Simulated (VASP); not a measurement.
Zr2S3, 5 atoms in the cell. Symmetry: Cm, No. 8, monoclinic system. Conventional cell: a = 9.207 Å, b = 3.455 Å, c = 6.694 Å, α = 90.00°, β = 112.22°, γ = 90.00°. Within 3.4 Å of Zr (site symmetry m) lie 6 S at 2.54 to 2.71 Å. Zr (site symmetry m) has 7 S at 2.58 to 2.70 Å within 3.4 Å. Within 3.4 Å of S (site symmetry m) lie 4 Zr at 2.54 to 2.70 Å and 4 S at 3.09 to 3.29 Å. Within 3.5 Å of S (site symmetry m) lie 5 Zr at 2.63 to 2.71 Å and 6 S at 3.23 to 3.45 Å. Within 3.4 Å of S (site symmetry m) lie 4 Zr at 2.56 to 2.67 Å and 3 S at 3.09 to 3.29 Å. 

```yaml
Program: VASP 6.6.1
Task: single point
Functional: PBE
Potentials_or_basis: VASP PAW PBE potentials, release 64 (Zr_sv, S)
Cutoff: 520 eV
k_mesh: 6 × 6 × 4
Occupations: gaussian, width 0.1 eV
Spin: no spin polarisation
Dipole_correction: no
Further_INCAR_settings: ALGO = Normal; EDIFF = 1e-06; NBANDS = 29
```

Potentials or basis: VASP PAW PBE potentials, release 64 (Zr_sv, S).

Launch:

```sh
$ cat potpaw_PBE.64/Zr_sv/POTCAR potpaw_PBE.64/S/POTCAR > POTCAR
$ mpirun -np 1 vasp_std > vasp.out
```

Hardware: 1 thread of Intel(R) Xeon(R) Platinum 8259CL CPU @ 2.50GHz (Skylake/Cascade Lake), on a shared host.

**Question.** Estimate the wall time of this run.

**Answer.** Run time: 3.4 min on 1 thread of Intel(R) Xeon(R) Platinum 8259CL CPU @ 2.50GHz (Skylake/Cascade Lake), on a shared host, peak memory 0.31 GiB. Counts: scf iterations 15, k points 47.
